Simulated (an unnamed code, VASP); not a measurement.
Bi2Se3: VASP beside the unnamed code

```xyz
5
Lattice="2.1253 1.2271 9.7934 -2.1253 1.2271 9.7934 0.0000 -2.4541 9.7934" Properties=species:S:1:pos:R:3 pbc="T T T"
Bi    0.0000    0.0000   11.7756
Bi    0.0000    0.0000   17.6046
Se    0.0000    0.0000    0.0000
Se    0.0000    0.0000    6.2198
Se    0.0000    0.0000   23.1603
```

Alike in both runs: task single point; functional PBEsol; k mesh 6 × 6 × 6; no spin polarisation.

|  | VASP | unnamed code |
| --- | --- | --- |
| version | VASP 6.6.1 | unnamed code |
| potentials or method | VASP PAW PBE potentials, release 64 (Bi_d, Se), cutoff 520 eV | plane waves, PAW |
| occupations | gaussian, width 0.01 eV | fixed |
| valence electrons in the cell | 48 | 78 |

```tsv
	VASP	unnamed code	unnamed code less VASP
pressure (GPa)	-4.3	-4.4	-0.03
traceless stress, the component that is largest in VASP (GPa)	0.09	0.09	0.000
```

VASP's potentials were made for PBE, not for PBEsol. VASP's potentials hold 48 valence electrons a cell and the unnamed code's 78, so a difference there can come from the potentials and not from the codes.

Spin-orbit coupling is off throughout.
